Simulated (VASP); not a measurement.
# Ba2ZnP2 (P-3m1) in VASP: single point with PBE

Aim: the single point of Ba2ZnP2 with PBE.

Program: VASP 6.6.1. These are calculated values, not measurements. Logs are shortened: lines on timing, memory, paths and dates and some standing lists are left out, and cuts for length are marked.

### Step 1. The cell of the first run

The structure is trigonal, space group P-3m1 (No. 164). The conventional cell has a = 5.103 Å, b = 5.103 Å, c = 6.914 Å, α = 90.00°, β = 90.00°, γ = 120.00°. Within 4.0 Å of Ba (site symmetry 3m) lie 5 P at 3.00 to 3.70 Å and 3 Zn at 3.51 Å. Zn (site symmetry -3m) has 6 P at 3.22 Å and 6 Ba at 3.51 Å within 4.2 Å. P (site symmetry 3m) has 5 Ba at 3.00 to 3.70 Å and 3 Zn at 3.22 Å and 3 P at 3.94 Å within 4.0 Å.

The cell was generated, and may not be a known phase.

### Step 2. Single point, PBE

Input file INCAR:

```
PREC = Accurate ; ENCUT = 500
EDIFF = 1E-6 ; ISMEAR = 0
SIGMA = 0.2 ; LREAL = F
LASPH = T ; NELM = 120
ALGO = Normal ; ISIF = 2
LWAVE = F ; LCHARG = F
GGA = PE ; NBANDS = 29
GGA_COMPAT = F
```

Input file KPOINTS:

```
regular mesh
0
Gamma
  4 4 2
```

Input file POSCAR:

```
Ba2ZnP2
1.0
    5.1031230057     -0.0000000032      0.0000000000
   -2.5515615001      4.4194341632      0.0000000000
    0.0000000000      0.0000000000      6.9140969393
Ba Zn P
2 1 2
Direct
    0.6666666667      0.3333333333      0.2748522183
    0.3333333333      0.6666666667      0.7251477817
    0.0000000000      0.0000000000      0.0000000000
    0.6666666667      0.3333333333      0.8104126968
    0.3333333333      0.6666666667      0.1895873032
```

Potentials or basis: VASP PAW PBE potentials, release 64 (Ba_sv, Zn, P).

On the command line:

```bash
> cat potpaw_PBE.64/Ba_sv/POTCAR potpaw_PBE.64/Zn/POTCAR potpaw_PBE.64/P/POTCAR > POTCAR
> mpirun -np 1 vasp_std > vasp.out
```

OUTCAR:

```text
PREC = Accurate
   ENCUT = 500
   EDIFF = 1E-6
   ISMEAR = 0
   LREAL = F
   LASPH = T
   NELM = 120
   ISIF = 2
   GGA = PE

 ion  position               nearest neighbor table
   1  0.667  0.333  0.275-   5 3.00   5 3.00   5 3.00   4 3.21   3 3.51   3 3.51   3 3.51   4 3.70
                             2 4.29   2 4.29   2 4.29
   2  0.333  0.667  0.725-   4 3.00   4 3.00   4 3.00   5 3.21   3 3.51   3 3.51   3 3.51   5 3.70
                             1 4.29   1 4.29   1 4.29
   3  0.000  0.000  0.000-   1 3.51   2 3.51   1 3.51   2 3.51   1 3.51   2 3.51
   4  0.667  0.333  0.810-   2 3.00   2 3.00   2 3.00   1 3.21   1 3.70
   5  0.333  0.667  0.190-   1 3.00   1 3.00   1 3.00   2 3.21   2 3.70

  LATTYP: Found a hexagonal cell.
 ALAT       =     5.1031230057
 C/A-ratio  =     1.3548756186

  Lattice vectors:

 A1 = (   5.1031230057,  -0.0000000032,   0.0000000000)
 A2 = (  -2.5515615001,   4.4194341632,   0.0000000000)
 A3 = (   0.0000000000,   0.0000000000,   6.9140969393)

Analysis of symmetry for initial positions (statically):
=====================================================================
 Subroutine PRICEL returns:
 Original cell was already a primitive cell.

 Routine SETGRP: Setting up the symmetry group for a
 hexagonal supercell.

 Subroutine GETGRP returns: Found 12 space group operations
 (whereof 12 operations were pure point group operations)
 out of a pool of 24 trial point group operations.

The static configuration has the point symmetry D_3d.

Analysis of symmetry for dynamics (positions and initial velocities):
=====================================================================
 Subroutine PRICEL returns:
 Original cell was already a primitive cell.

 Routine SETGRP: Setting up the symmetry group for a
 hexagonal supercell.

 Subroutine GETGRP returns: Found 12 space group operations
 (whereof 12 operations were pure point group operations)
 out of a pool of 24 trial point group operations.

The dynamic configuration has the point symmetry D_3d.

 Subroutine INISYM returns: Found 12 space group operations
 (whereof 12 operations are pure point group operations),
 and found     1 'primitive' translations

----------------------------------------------------------------------------------------

                                     Primitive cell

  volume of cell :     155.9330

  direct lattice vectors                    reciprocal lattice vectors
     5.103123006 -0.000000003  0.000000000     0.195958436  0.113136655  0.000000000
    -2.551561500  4.419434163  0.000000000     0.000000000  0.226273311  0.000000000
     0.000000000  0.000000000  6.914096939     0.000000000  0.000000000  0.144632048

  length of vectors
     5.103123006  5.103123006  6.914096939     0.226273311  0.226273311  0.144632048

  position of ions in fractional coordinates (direct lattice)
     0.666666667  0.333333333  0.274852218
     0.333333333  0.666666667  0.725147782
     0.000000000  0.000000000  0.000000000
     0.666666667  0.333333333  0.810412697
     0.333333333  0.666666667  0.189587303

  ion indices of the primitive-cell ions
   primitive index   ion index
                 1           1
                 2           2
                 3           3
                 4           4
                 5           5

----------------------------------------------------------------------------------------

 KPOINTS: regular mesh

Automatic generation of k-mesh.
 Grid dimensions read from file:
 generate k-points for:    4    4    2

 Generating k-lattice:

  Cartesian coordinates                     Fractional coordinates (reciprocal lattice)
     0.048989609  0.028284164  0.000000000     0.250000000  0.000000000  0.000000000
     0.000000000  0.056568328  0.000000000     0.000000000  0.250000000  0.000000000
     0.000000000  0.000000000  0.072316024     0.000000000  0.000000000  0.500000000

  Length of vectors
     0.056568328  0.056568328  0.072316024

  Shift w.r.t. Gamma in fractional coordinates (k-lattice)
     0.000000000  0.000000000  0.000000000

 Subroutine IBZKPT returns following result:
 ===========================================

 Found      8 irreducible k-points:

 Following reciprocal coordinates:
            Coordinates               Weight
  0.000000  0.000000  0.000000      1.000000
  0.250000 -0.000000  0.000000      6.000000
  0.500000 -0.000000  0.000000      3.000000
  0.250000  0.250000  0.000000      6.000000
  0.000000  0.000000  0.500000      1.000000
  0.250000 -0.000000  0.500000      6.000000
  0.500000 -0.000000  0.500000      3.000000
  0.250000  0.250000  0.500000      6.000000
   k-points           NKPTS =      8   k-points in BZ     NKDIM =      8   number of bands    NBANDS=     29
   number of dos      NEDOS =    301   number of ions     NIONS =      5
   total plane-waves  NPLWV =  80000
   dimension x,y,z NGX =    40 NGY =   40 NGZ =   50
   dimension x,y,z NGXF=    80 NGYF=   80 NGZF=  100
   ions per type =               2   1   2
   NGX,Y,Z   is equivalent  to a cutoff of  13.03, 13.03, 12.02 a.u.
   NGXF,Y,Z  is equivalent  to a cutoff of  26.06, 26.06, 24.04 a.u.
 SYSTEM =  unknown system
   PREC   = accura    normal or accurate (medium, high low for compatibility)
   ISTART =      0    job   : 0-new  1-cont  2-samecut
   ICHARG =      2    charge: 1-file 2-atom 10-const
   ISPIN  =      1    spin polarized calculation?
   LNONCOLLINEAR =      F non collinear calculations
   LSORBIT =      F    spin-orbit coupling
   LASPH  =      T    aspherical Exc in radial PAW
   ENCUT  =  500.0 eV  36.75 Ry    6.06 a.u.   9.30  9.30 12.61*2*pi/ulx,y,z
   NELM   =    120;   NELMIN=  2; NELMDL= -5     # of ELM steps
   EDIFF  = 0.1E-05   stopping-criterion for ELM
   LREAL  =      F    real-space projection
   EDIFFG = 0.1E-04   stopping-criterion for IOM
   NSW    =      0    number of steps for IOM
   IBRION =     -1    ionic relax: 0-MD 1-quasi-New 2-CG
   NFREE  =      0    steps in history (QN), initial steepest desc. (CG)
   ISIF   =      2    stress and relaxation
   ISYM   =      2    0-nonsym 1-usesym 2-fastsym
   POTIM  = 0.5000    time-step for ionic-motion
   TEBEG  =    0.0;   TEEND  =   0.0 temperature during run
   PSTRESS=    0.0 pullay stress
   NELECT =      42.0000    total number of electrons
   NUPDOWN=      -1.0000    fix difference up-down
   EMIN   =  10.00;   EMAX   =-10.00  energy-range for DOS
   EFERMI =   0.00;   METHOD = LEGACY
   ISMEAR =     0;   SIGMA  =   0.20  broadening in eV -4-tet -1-fermi 0-gaus
   EFERMI_NEDOS =   21; number of points for ismear=-14 and -15
   IALGO  =     38    algorithm
   IMIX   =      4    mixing-type and parameters
     AMIX     =   0.40;   BMIX     =  1.00
     AMIX_MAG =   1.60;   BMIX_MAG =  1.00
  volume/ion in A,a.u.               =      31.19       210.46
  Fermi-wavevector in a.u.,A,eV,Ry     =   1.057252  1.997917 15.208346  1.117782
  Thomas-Fermi vector in A             =   2.192518
   LORBIT       =      0    0 simple, 1 ext, 2 COOP (PROOUT), +10 PAW based schemes
   GGA     = PE    functional components
   LHFCALC =     F    Hartree Fock is set to
   AEXX    =    0.0000 exact exchange contribution
   IVDW    =     0    specifies the selected vdW correction
   LEPSILON=     F    determine dielectric tensor
   LRPA    =     F    only Hartree local field effects (RPA)
 non-spin polarized calculation
 Gauss-broadening in eV      SIGMA  =   0.20
  energy-cutoff  :      500.00
  volume of cell :      155.93
 maximum number of plane-waves:      3997
 NGX is ok and might be reduce to    40

 number of electron      42.0000002 magnetization

 Free energy of the ion-electron system (eV)
  ---------------------------------------------------
  ext. energy  EPLUGINS =         0.00000000
  ---------------------------------------------------
  free energy    TOTEN  =       -17.87255487 eV

  energy without entropy =      -17.84679267  energy(sigma->0) =      -17.85967377

 E-fermi :   2.3546     XC(G=0):  -8.7291

 val. band max:        2.3325743139   @ k =   0.0000   0.0000   0.0000
 cond. band min:       2.9685717581   @ k =   0.5000  -0.0000   0.0000
 fundamental gap:      0.6359974442
 Fermi energy:         2.3545735606

 k-point     1 :       0.0000    0.0000    0.0000
  band No.  band energies     occupation
      1     -24.8025      2.00000
      2     -24.7514      2.00000
      3     -10.4349      2.00000
      4     -10.1800      2.00000
      5     -10.1800      2.00000
      6     -10.0468      2.00000
[... 21 lines left out ...]
     28       5.4592      0.00000
     29       7.2231      0.00000

 k-point     2 :       0.2500   -0.0000    0.0000
  band No.  band energies     occupation
      1     -24.7916      2.00000
      2     -24.7535      2.00000
      3     -10.3876      2.00000
      4     -10.3548      2.00000
      5     -10.2517      2.00000
      6     -10.2209      2.00000
[... 21 lines left out ...]
     28       6.2870      0.00000
     29       6.8148      0.00000

 k-point     3 :       0.5000   -0.0000    0.0000
  band No.  band energies     occupation
      1     -24.7766      2.00000
      2     -24.7598      2.00000
      3     -10.5566      2.00000
      4     -10.4492      2.00000
      5     -10.2586      2.00000
      6     -10.2116      2.00000
[... 21 lines left out ...]
     28       6.3677      0.00000
     29       7.3402      0.00000

 k-point     4 :       0.2500    0.2500    0.0000
  band No.  band energies     occupation
      1     -24.7767      2.00000
      2     -24.7597      2.00000
      3     -10.4842      2.00000
      4     -10.4563      2.00000
      5     -10.3077      2.00000
      6     -10.2135      2.00000
[... 21 lines left out ...]
     28       6.1865      0.00000
     29       7.2768      0.00000

 k-point     5 :       0.0000    0.0000    0.5000
  band No.  band energies     occupation
      1     -24.7893      2.00000
      2     -24.7645      2.00000
      3     -10.2811      2.00000
      4     -10.1663      2.00000
      5     -10.1376      2.00000
      6     -10.1376      2.00000
[... 21 lines left out ...]
     28       7.1619      0.00000
     29       7.1635      0.00000

 k-point     6 :       0.2500   -0.0000    0.5000
  band No.  band energies     occupation
      1     -24.7818      2.00000
      2     -24.7632      2.00000
      3     -10.5229      2.00000
      4     -10.3948      2.00000
      5     -10.1709      2.00000
      6     -10.1102      2.00000
[... 21 lines left out ...]
     28       7.1337      0.00000
     29       7.2277      0.00000

 k-point     7 :       0.5000   -0.0000    0.5000
  band No.  band energies     occupation
      1     -24.7723      2.00000
      2     -24.7639      2.00000
      3     -10.6523      2.00000
      4     -10.6088      2.00000
      5     -10.2023      2.00000
      6     -10.1313      2.00000
[... 21 lines left out ...]
     28       6.8022      0.00000
     29       7.5240      0.00000

 k-point     8 :       0.2500    0.2500    0.5000
  band No.  band energies     occupation
      1     -24.7723      2.00000
      2     -24.7639      2.00000
      3     -10.6322      2.00000
      4     -10.5708      2.00000
      5     -10.2460      2.00000
      6     -10.1819      2.00000
[... 21 lines left out ...]
     28       6.4901      0.00000
     29       7.0310      0.00000

------------------------ aborting loop because EDIFF is reached ----------------------------------------

  FORCE on cell =-STRESS in cart. coord.  units (eV):
  Direction    XX          YY          ZZ          XY          YZ          ZX
  --------------------------------------------------------------------------------------
  -------------------------------------------------------------------------------------
  Total        1.4370669      1.4370669     -0.0036965     -0.0000000      0.0000000      0.0000000
  in kB       14.7655426     14.7655426     -0.0379808     -0.0000000      0.0000000      0.0000000
  external PRESSURE =       9.8310348 kB  Pullay stress =       0.0000000 kB

 VOLUME and BASIS-vectors are now :
 -----------------------------------------------------------------------------
  energy-cutoff  :      500.00
  volume of cell :      155.93
      direct lattice vectors                 reciprocal lattice vectors
     5.103123006 -0.000000003  0.000000000     0.195958436  0.113136655  0.000000000
    -2.551561500  4.419434163  0.000000000     0.000000000  0.226273311  0.000000000
     0.000000000  0.000000000  6.914096939     0.000000000  0.000000000  0.144632048

 POSITION                                       TOTAL-FORCE (eV/Angst)
 -----------------------------------------------------------------------------------
      2.55156      1.47314      1.90035        -0.000000      0.000000      0.097846
      0.00000      2.94629      5.01374         0.000000     -0.000000     -0.097846
      0.00000      0.00000      0.00000         0.000000      0.000000      0.000000
      2.55156      1.47314      5.60327        -0.000000      0.000000      0.004381
      0.00000      2.94629      1.31082        -0.000000      0.000000     -0.004381
 -----------------------------------------------------------------------------------
    total drift:                                0.000000      0.000000     -0.000000

  FREE ENERGIE OF THE ION-ELECTRON SYSTEM (eV)
  ---------------------------------------------------
  free  energy   TOTEN  =       -17.8725548698 eV

  energy  without entropy=      -17.8467926749  energy(sigma->0) =      -17.85967377
```

Wall time 69 s (1 thread of Intel Xeon (Emerald Rapids), shared host); peak memory 0.27 GiB.

Results:

```yaml
Free_energy: -17.8726 eV
Pressure: 1.0 GPa
Largest_force: 0.098 eV/Å
Band_gap_on_the_k_mesh: zero (bands 21 and 22 overlap by 0.58 eV)
```

Forces on the atoms (eV/Å):
```
Ba   0.000  0.000  0.098
Ba   0.000  0.000 -0.098
Zn   0.000  0.000  0.000
P    0.000  0.000  0.004
P    0.000  0.000 -0.004
```

Caveat: the k points lie up to 0.45 Å⁻¹ apart, too coarse for converged energies and pressures of a metal; spin-orbit coupling is left out, which moves the levels of the heavy elements.

The gap in the log of VASP goes by the Fermi energy; the results here count the filled bands.